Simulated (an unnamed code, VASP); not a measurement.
# Bi: VASP beside the unnamed code

```
Bi
1.0
     4.40283    0.00000    0.00000
    -2.20142    3.81296    0.00000
     0.00000    0.00000   11.82900
Bi
2
Direct
  0.33333 0.66667 0.25000
  0.66667 0.33333 0.75000
```

Change from the starting cell: equal xx and yy strain of -3 %, crystal datasets.

Alike in both runs: task electric field gradients; functional PBE; k mesh 9 × 9 × 3; occupations fermi-dirac, width 0.03 eV; no spin polarisation.

|  | VASP | unnamed code |
| --- | --- | --- |
| version | VASP 6.6.1 | unnamed code |
| potentials or method | VASP PAW PBE potentials, release 64 (Bi_d), cutoff 520 eV | all-electron PAW with datasets made for the crystal, scalar-relativistic |

The unnamed code gave:

```
pressure (GPa)                                                : -3.6
traceless stress, the component that is largest in VASP (GPa) : 3.33
size of Vzz on the site where it differs most (V/Å²)          : 114.2
```

Question: Estimate VASP's values.

Answer: Pressure (GPa): -3.6; traceless stress, the component that is largest in VASP (GPa): 3.33; size of Vzz on the site where it differs most (V/Å²): 124.4.

The unnamed code ran all-electron here, and VASP with PAW potentials.

Neither program's run includes spin-orbit coupling.

Run times:

- unnamed code: 5.5 s of wall time on 1 thread of an Intel Xeon Platinum 8488C (Sapphire Rapids), started by `dft run input.yaml --threads 1 --pin off --max-ram 3072MiB --backend cpu --events-out ev --progress --plain --runs-dir out`.

Each time is that of a single run on a shared host, so it is rough. A run may also have computed things that aren't shown. The unnamed code was a development build.
